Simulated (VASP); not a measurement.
A run of VASP 6.6.1:

The input INCAR:

```
SYSTEM = H23C2NO10
PREC = Accurate
ENCUT = 520
EDIFF = 1E-6
ISMEAR = -1
SIGMA = 0.02
LREAL = Auto
LASPH = .True.
NELM = 120
ALGO = Normal
ISIF = 2
LWAVE = .False.
LCHARG = .False.
GGA = PE
NBANDS = 72
GGA_COMPAT = .False.
```

The input KPOINTS:

```
Automatic mesh
0
Gamma
  1 1 1
  0 0 0
```

POSCAR

```
H23C2NO10
1.0
    7.2873620000      0.0000000000      0.0000000000
    0.0000000000      7.2873620000      0.0000000000
    0.0000000000      0.0000000000      7.2873620000
O H C N
10 23 2 1
Direct
    0.7384839672      0.2562518508      0.6379949288
    0.6851587721      0.9889312484      0.3640960885
    0.6269484074      0.4235414681      0.1931974835
    0.2434351416      0.1903981166      0.1373748141
    0.1621299999      0.3103043323      0.6041966901
    0.9007237461      0.1324484772      0.1208118932
    0.7790198977      0.6594979088      0.4403376695
    0.1429323807      0.6007112039      0.1241327108
    0.4506706268      0.3726039683      0.8605720424
    0.4409963441      0.8828023090      0.0934906212
    0.8507605358      0.2599294505      0.7028332063
    0.7357943794      0.1616908835      0.5399621976
    0.7714314178      1.0331036114      0.2639638322
    0.7311287679      0.8689701431      0.4082135621
    0.5713178514      0.4337234791      0.0692980533
    0.5740486063      0.3210489612      0.2536034302
    0.2881838449      0.2543307167      0.0345941371
    0.3246305042      0.0841182310      0.1425893211
    0.1303901192      0.2902696476      0.4734909560
    0.1736705271      0.1824940218      0.6472026503
    0.8493471300      0.2478674725      0.1521538247
    1.0447401954      0.1550080811      0.1013535488
    0.8913925231      0.5970884938      0.4416001291
    0.6811106680      0.5843403964      0.3869987521
    0.2670239244      0.6732065732      0.1243385467
    0.0712466322      0.6996358902      0.0768728108
    0.3600617068      0.4266152827      0.7769066502
    0.5504049339      0.3333304974      0.7785396142
    0.5182945488      0.8887989920     -0.0129402107
    0.5310289238      0.8991319493      0.1948304476
    0.3089183713      0.7360413823      0.3861205193
    0.4386086488      0.7158145842      0.5921484345
    0.2342823096      0.5666934070      0.5491973639
    0.2976111246      0.7080888804      0.5315366521
    0.1886416511      0.8332919375      0.6271405208
    0.1012986592      0.9465016284      0.6961229592
```

Potentials or basis: VASP PAW PBE potentials, release 64 (O, H, C, N).

The run is started by

```sh
$ cat potpaw_PBE.64/O/POTCAR potpaw_PBE.64/H/POTCAR potpaw_PBE.64/C/POTCAR potpaw_PBE.64/N/POTCAR > POTCAR
$ mpirun -np 1 vasp_gam > vasp.out
```

Hardware: 1 thread of Intel Xeon 8481C, with other jobs on the host.

Problem. How long does it take, and how much memory?

Solution. Wall time 57 s on 1 thread of Intel Xeon 8481C, with other jobs on the host, peak memory 0.37 GiB. Counts: scf iterations 17, k points 1.
